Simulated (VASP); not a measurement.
Runs of VASP 6.6.1 on Lu. The structure is that of space group P6_3/mmc (No. 194), or close to it. The cells are those of the table. 

```tsv
task	level	cell	k mesh	cutoff (eV)	gap on the mesh (eV)	pressure (GPa)
single point	revPBE	a = 3.503, b = 3.503, c = 5.551 Å, angles 90.0, 90.0, 120.0°, 2 atoms	5 × 5 × 3	520	none	1.4
single point	r2SCAN	a = 3.503, b = 3.503, c = 5.551 Å, angles 90.0, 90.0, 120.0°, 2 atoms	5 × 5 × 3	520	none	0.1
relaxation of cell and atoms	r2SCAN+rVV10	relaxed from a = 3.503, b = 3.503, c = 5.551 Å, angles 90.0, 90.0, 120.0°, 2 atoms	9 × 9 × 5	600	none	0.0
single point	r2SCAN+D3(BJ)	a = 3.481, b = 3.481, c = 5.428 Å, angles 90.0, 90.0, 120.0°, 2 atoms	9 × 9 × 5	520	none	(a)
```

Alike in all rows: potentials or basis VASP PAW PBE potentials, release 64 (Lu); no spin polarisation; smearing fermi-dirac 0.05 eV.

Q: Estimate the missing entries.

A: (a) 0.3.

Caveats: some runs use coarse meshes; the PAW data sets were made with another functional, which shifts forces and pressure a little; spin-orbit coupling is left out, which moves the levels of the heavy elements.

A k mesh can miss the band edges, and the runs leave out spin-orbit coupling on Lu.

A gap of «none» marks levels without a gap at the run's occupations.

Time and hardware: 4 timed runs behind this (inputs of 2 atoms) took 20 s to 30 min of wall time each, on one MPI rank of various Intel Xeon processors. For example: revPBE single point, 20 s; r2SCAN single point, 96 s; r2SCAN+D3(BJ) single point, 4.8 min. Launch command: `mpirun -np 1 vasp_std > vasp.out`. Each time covers all that its run computed. The hosts were shared, so the times are rough.
